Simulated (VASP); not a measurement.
# MoSeS in VASP: single point with PBEsol+D3(BJ)

Aim: the single point of MoSeS with PBEsol+D3(BJ).

Everything below comes from runs of VASP 6.6.1. Logs are shortened: lines on timing, memory, paths and dates and some standing lists are left out, and cuts for length are marked.

### Step 1. The cell of the first run

The cell holds a slab with vacuum, 3 atoms: a = 3.146 Å, b = 3.146 Å, c = 24.520 Å, α = 90.00°, β = 90.00°, γ = 120.00°.

### Step 2. Single point, PBEsol+D3(BJ)

Input file INCAR:

```
ALGO = Normal
DIPOL = 0.5 0.5 0.619
EDIFF = 1E-6
ENCUT = 400
GGA = PS
GGA_COMPAT = False
IDIPOL = 3
ISIF = 2
ISMEAR = 0
IVDW = 12
LASPH = True
LCHARG = False
LDIPOL = True
LREAL = False
LWAVE = False
NBANDS = 20
NELM = 120
NELMDL = -8
PREC = Accurate
SIGMA = 0.04
```

Input file KPOINTS:

```
k-points
0
Gamma
  12 12 1
```

Input file POSCAR:

```
MoSeS
1.0
    3.1462497499      0.0000000000      0.0000000000
   -1.5731248750      2.7247322101      0.0000000000
    0.0000000000      0.0000000000     24.5200000000
S Mo Se
1 1 1
Direct
    0.3333333333      0.6666666667      0.5535228134
    0.6666666667      0.3333333333      0.6163118334
    0.3333333333      0.6666666667      0.6861996781
```

Potentials or basis: VASP PAW PBE potentials, release 64 (S, Mo_sv, Se).

Launch:

```console
$ cat potpaw_PBE.64/S/POTCAR potpaw_PBE.64/Mo_sv/POTCAR potpaw_PBE.64/Se/POTCAR > POTCAR
$ mpirun -np 1 vasp_std > vasp.out
```

OUTCAR:

```text
EDIFF = 1E-6
   ENCUT = 400
   GGA = PS
   ISIF = 2
   ISMEAR = 0
   IVDW = 12
   LASPH = True
   LREAL = False
   NELM = 120
   NELMDL = -8
   PREC = Accurate
 IVDW          = 12

 ion  position               nearest neighbor table
   1  0.333  0.667  0.554-   2 2.38   2 2.38   2 2.38
   2  0.667  0.333  0.616-   1 2.38   1 2.38   1 2.38   3 2.50   3 2.50   3 2.50
   3  0.333  0.667  0.686-   2 2.50   2 2.50   2 2.50

  LATTYP: Found a hexagonal cell.
 ALAT       =     3.1462497499
 C/A-ratio  =     7.7934054665

  Lattice vectors:

 A1 = (   3.1462497499,   0.0000000000,   0.0000000000)
 A2 = (  -1.5731248750,   2.7247322101,   0.0000000000)
 A3 = (   0.0000000000,   0.0000000000,  24.5200000000)

Analysis of symmetry for initial positions (statically):
=====================================================================
 Subroutine PRICEL returns:
 Original cell was already a primitive cell.

 Routine SETGRP: Setting up the symmetry group for a
 hexagonal supercell.

 Subroutine GETGRP returns: Found  6 space group operations
 (whereof  6 operations were pure point group operations)
 out of a pool of 24 trial point group operations.

The static configuration has the point symmetry C_3v.

Analysis of symmetry for dynamics (positions and initial velocities):
=====================================================================
 Subroutine PRICEL returns:
 Original cell was already a primitive cell.

 Routine SETGRP: Setting up the symmetry group for a
 hexagonal supercell.

 Subroutine GETGRP returns: Found  6 space group operations
 (whereof  6 operations were pure point group operations)
 out of a pool of 24 trial point group operations.

The dynamic configuration has the point symmetry C_3v.

 Subroutine INISYM returns: Found  6 space group operations
 (whereof  6 operations are pure point group operations),
 and found     1 'primitive' translations

----------------------------------------------------------------------------------------

                                     Primitive cell

  volume of cell :     210.2023

  direct lattice vectors                    reciprocal lattice vectors
     3.146249750  0.000000000  0.000000000     0.317838722  0.183504272  0.000000000
    -1.573124875  2.724732210  0.000000000     0.000000000  0.367008544  0.000000000
     0.000000000  0.000000000 24.520000000     0.000000000  0.000000000  0.040783034

  length of vectors
     3.146249750  3.146249750 24.520000000     0.367008544  0.367008544  0.040783034

  position of ions in fractional coordinates (direct lattice)
     0.333333333  0.666666667  0.553522813
     0.666666667  0.333333333  0.616311833
     0.333333333  0.666666667  0.686199678

  ion indices of the primitive-cell ions
   primitive index   ion index
                 1           1
                 2           2
                 3           3

----------------------------------------------------------------------------------------

 KPOINTS: k-points

Automatic generation of k-mesh.
 Grid dimensions read from file:
 generate k-points for:   12   12    1

 Generating k-lattice:

  Cartesian coordinates                     Fractional coordinates (reciprocal lattice)
     0.026486560  0.015292023  0.000000000     0.083333333  0.000000000  0.000000000
     0.000000000  0.030584045  0.000000000     0.000000000  0.083333333  0.000000000
     0.000000000  0.000000000  0.040783034     0.000000000  0.000000000  1.000000000

  Length of vectors
     0.030584045  0.030584045  0.040783034

  Shift w.r.t. Gamma in fractional coordinates (k-lattice)
     0.000000000  0.000000000  0.000000000

 Subroutine IBZKPT returns following result:
 ===========================================

 Found     19 irreducible k-points:

 Following reciprocal coordinates:
            Coordinates               Weight
  0.000000  0.000000  0.000000      1.000000
  0.083333  0.000000  0.000000      6.000000
  0.166667  0.000000  0.000000      6.000000
  0.250000  0.000000  0.000000      6.000000
  0.333333  0.000000  0.000000      6.000000
  0.416667  0.000000  0.000000      6.000000
[... 11 lines left out ...]
  0.333333  0.250000  0.000000     12.000000
  0.333333  0.333333  0.000000      2.000000
   k-points           NKPTS =     19   k-points in BZ     NKDIM =     19   number of bands    NBANDS=     20
   number of dos      NEDOS =    301   number of ions     NIONS =      3
   total plane-waves  NPLWV =  92160
   dimension x,y,z NGX =    24 NGY =   24 NGZ =  160
   dimension x,y,z NGXF=    48 NGYF=   48 NGZF=  320
   ions per type =               1   1   1
   NGX,Y,Z   is equivalent  to a cutoff of  12.68, 12.68, 10.85 a.u.
   NGXF,Y,Z  is equivalent  to a cutoff of  25.36, 25.36, 21.70 a.u.
 SYSTEM =  unknown system
   PREC   = accura    normal or accurate (medium, high low for compatibility)
   ISTART =      0    job   : 0-new  1-cont  2-samecut
   ICHARG =      2    charge: 1-file 2-atom 10-const
   ISPIN  =      1    spin polarized calculation?
   LNONCOLLINEAR =      F non collinear calculations
   LSORBIT =      F    spin-orbit coupling
   LASPH  =      T    aspherical Exc in radial PAW
   ENCUT  =  400.0 eV  29.40 Ry    5.42 a.u.   5.13  5.13 39.99*2*pi/ulx,y,z
   NELM   =    120;   NELMIN=  2; NELMDL= -8     # of ELM steps
   EDIFF  = 0.1E-05   stopping-criterion for ELM
   LREAL  =      F    real-space projection
   EDIFFG = 0.1E-04   stopping-criterion for IOM
   NSW    =      0    number of steps for IOM
   IBRION =     -1    ionic relax: 0-MD 1-quasi-New 2-CG
   NFREE  =      0    steps in history (QN), initial steepest desc. (CG)
   ISIF   =      2    stress and relaxation
   ISYM   =      2    0-nonsym 1-usesym 2-fastsym
   POTIM  = 0.5000    time-step for ionic-motion
   TEBEG  =    0.0;   TEEND  =   0.0 temperature during run
   PSTRESS=    0.0 pullay stress
   NELECT =      26.0000    total number of electrons
   NUPDOWN=      -1.0000    fix difference up-down
   EMIN   =  10.00;   EMAX   =-10.00  energy-range for DOS
   EFERMI =   0.00;   METHOD = LEGACY
   ISMEAR =     0;   SIGMA  =   0.04  broadening in eV -4-tet -1-fermi 0-gaus
   EFERMI_NEDOS =   21; number of points for ismear=-14 and -15
   IALGO  =     38    algorithm
   IMIX   =      4    mixing-type and parameters
     AMIX     =   0.40;   BMIX     =  1.00
     AMIX_MAG =   1.60;   BMIX_MAG =  1.00
  volume/ion in A,a.u.               =      70.07       472.84
  Fermi-wavevector in a.u.,A,eV,Ry     =   0.815681  1.541413  9.052429  0.665335
  Thomas-Fermi vector in A             =   1.925812
   LORBIT       =      0    0 simple, 1 ext, 2 COOP (PROOUT), +10 PAW based schemes
   GGA     = PS    functional components
   LHFCALC =     F    Hartree Fock is set to
   AEXX    =    0.0000 exact exchange contribution
   IVDW    =    12    specifies the selected vdW correction
   LEPSILON=     F    determine dielectric tensor
   LRPA    =     F    only Hartree local field effects (RPA)
 non-spin polarized calculation
 Gauss-broadening in eV      SIGMA  =   0.04
  energy-cutoff  :      400.00
  volume of cell :      210.20
 maximum number of plane-waves:      3847
 NGX is ok and might be reduce to    24
   NGX = 11   NGY = 11   NGZ = 79

 dipolmoment           0.000000      0.000000      0.000019 electrons x Angstroem

 number of electron      26.0000001 magnetization

 dipolmoment           0.000000      0.000000     -0.033937 electrons x Angstroem

 Free energy of the ion-electron system (eV)
  ---------------------------------------------------
  ext. energy  EPLUGINS =         0.00000000
  ---------------------------------------------------
  free energy    TOTEN  =       -22.44903854 eV

  energy without entropy =      -22.44903854  energy(sigma->0) =      -22.44903854

 E-fermi :  -2.1853     XC(G=0):  -3.2992

 val. band max:       -2.3747583240   @ k =   0.3333   0.3333   0.0000
 cond. band min:      -0.6966167700   @ k =   0.1667   0.1667   0.0000
 fundamental gap:      1.6781415540
 Fermi energy:        -2.1853154009

 k-point     1 :       0.0000    0.0000    0.0000
  band No.  band energies     occupation
      1     -62.9865      2.00000
      2     -37.2473      2.00000
      3     -36.9331      2.00000
      4     -36.9331      2.00000
      5     -16.9486      2.00000
      6     -15.5665      2.00000
[... 12 lines left out ...]
     19       3.2322      0.00000
     20       3.2536      0.00000

 k-point     2 :       0.0833    0.0000    0.0000
  band No.  band energies     occupation
      1     -62.9836      2.00000
      2     -37.2415      2.00000
      3     -36.9622      2.00000
      4     -36.9397      2.00000
      5     -16.8364      2.00000
      6     -15.5090      2.00000
[... 12 lines left out ...]
     19       3.3743      0.00000
     20       3.4258      0.00000

 k-point     3 :       0.1667    0.0000    0.0000
  band No.  band energies     occupation
      1     -62.9754      2.00000
      2     -37.2252      2.00000
      3     -37.0415      2.00000
      4     -36.9575      2.00000
      5     -16.5148      2.00000
      6     -15.3452      2.00000
[... 12 lines left out ...]
     19       3.7912      0.00000
     20       3.8452      0.00000

 k-point     4 :       0.2500    0.0000    0.0000
  band No.  band energies     occupation
      1     -62.9643      2.00000
      2     -37.2028      2.00000
      3     -37.1484      2.00000
      4     -36.9821      2.00000
      5     -16.0296      2.00000
      6     -15.1015      2.00000
[... 12 lines left out ...]
     19       4.4240      0.00000
     20       4.5001      0.00000

 k-point     5 :       0.3333    0.0000    0.0000
  band No.  band energies     occupation
      1     -62.9531      2.00000
      2     -37.2535      2.00000
      3     -37.1803      2.00000
      4     -37.0065      2.00000
      5     -15.4694      2.00000
      6     -14.8265      2.00000
[... 12 lines left out ...]
     19       5.0635      0.00000
     20       5.3537      0.00000

 k-point     6 :       0.4167    0.0000    0.0000
  band No.  band energies     occupation
      1     -62.9449      2.00000
      2     -37.3293      2.00000
      3     -37.1639      2.00000
      4     -37.0242      2.00000
      5     -14.9908      2.00000
      6     -14.5916      2.00000
[... 12 lines left out ...]
     19       5.0858      0.00000
     20       5.3465      0.00000

 k-point     7 :       0.5000    0.0000    0.0000
  band No.  band energies     occupation
      1     -62.9419      2.00000
      2     -37.3568      2.00000
      3     -37.1579      2.00000
      4     -37.0306      2.00000
      5     -14.8001      2.00000
      6     -14.4896      2.00000
[... 12 lines left out ...]
     19       5.3135      0.00000
     20       5.6298      0.00000
[... 162 lines left out ...]
 k-point    15 :       0.3333    0.1667    0.0000
  band No.  band energies     occupation
      1     -62.9420      2.00000
      2     -37.3039      2.00000
      3     -37.1579      2.00000
      4     -37.0861      2.00000
      5     -14.8270      2.00000
      6     -14.4855      2.00000
[... 12 lines left out ...]
     19       5.7881      0.00000
     20       6.3674      0.00000

 k-point    16 :       0.4167    0.1667    0.0000
  band No.  band energies     occupation
      1     -62.9394      2.00000
      2     -37.3222      2.00000
      3     -37.1527      2.00000
      4     -37.0976      2.00000
      5     -14.6624      2.00000
      6     -14.3874      2.00000
[... 12 lines left out ...]
     19       6.3167      0.00000
     20       6.8527      0.00000

 k-point    17 :       0.2500    0.2500    0.0000
  band No.  band energies     occupation
      1     -62.9420      2.00000
      2     -37.2788      2.00000
      3     -37.1579      2.00000
      4     -37.1120      2.00000
      5     -14.8361      2.00000
      6     -14.4836      2.00000
[... 12 lines left out ...]
     19       5.8005      0.00000
     20       6.1603      0.00000

 k-point    18 :       0.3333    0.2500    0.0000
  band No.  band energies     occupation
      1     -62.9379      2.00000
      2     -37.2838      2.00000
      3     -37.1544      2.00000
      4     -37.1497      2.00000
      5     -14.5826      2.00000
      6     -14.3255      2.00000
[... 12 lines left out ...]
     19       5.6647      0.00000
     20       6.7257      0.00000

 k-point    19 :       0.3333    0.3333    0.0000
  band No.  band energies     occupation
      1     -62.9364      2.00000
      2     -37.2514      2.00000
      3     -37.2045      2.00000
      4     -37.1467      2.00000
      5     -14.4944      2.00000
      6     -14.2588      2.00000
[... 12 lines left out ...]
     19       4.8070      0.00000
     20       7.0946      0.00000

------------------------ aborting loop because EDIFF is reached ----------------------------------------

 vacuum level on the upper side and lower side of the slab       (xc-potential included)        -0.357         0.341

 Edisp (eV)   -0.82599

 E8    (eV) :    -0.5532

  FORCE on cell =-STRESS in cart. coord.  units (eV):
  Direction    XX          YY          ZZ          XY          YZ          ZX
  --------------------------------------------------------------------------------------
  -------------------------------------------------------------------------------------
  Total       0.84610     0.84610     0.09753    -0.00000    -0.00000     0.00000
  in kB       6.44904     6.44904     0.74341    -0.00000    -0.00000     0.00000
  external pressure =        4.55 kB  Pullay stress =        0.00 kB

 VOLUME and BASIS-vectors are now :
 -----------------------------------------------------------------------------
  energy-cutoff  :      400.00
  volume of cell :      210.20
      direct lattice vectors                 reciprocal lattice vectors
     3.146249750  0.000000000  0.000000000     0.317838722  0.183504272  0.000000000
    -1.573124875  2.724732210  0.000000000     0.000000000  0.367008544  0.000000000
     0.000000000  0.000000000 24.520000000     0.000000000  0.000000000  0.040783034

 POSITION                                       TOTAL-FORCE (eV/Angst)
 -----------------------------------------------------------------------------------
     -0.00000      1.81649     13.57238        -0.000000      0.000000     -0.044472
      1.57312      0.90824     15.11197        -0.000000     -0.000000     -0.041663
     -0.00000      1.81649     16.82562         0.000000      0.000000      0.086135
 -----------------------------------------------------------------------------------
    total drift:                               -0.000000      0.000000     -0.000109

  FREE ENERGIE OF THE ION-ELECTRON SYSTEM (eV)
  ---------------------------------------------------
  free  energy   TOTEN  =       -23.2750243786 eV

  energy  without entropy=      -23.2750243786  energy(sigma->0) =      -23.27502438

 vacuum level on the upper side and lower side of the slab         2.860         3.577
```

Run time: 1.9 min. Hardware: 1 thread of Intel Xeon 8259CL, shared host; peak memory 0.3 GiB.

What came out:

| Quantity | Value |
| --- | --- |
| Free energy | -23.2750 eV |
| Largest force | 0.086 eV/Å |
| Band gap on the k mesh | 1.68 eV (least direct gap 1.91 eV) |
| Dispersion energy per atom | -0.275 eV |

Forces in eV/Å, atoms in the order of the input:
```
S    0.000  0.000 -0.044
Mo   0.000  0.000 -0.042
Se   0.000  0.000  0.086
```

Caveat: the PAW data sets were made with another functional, which shifts forces and pressure a little.
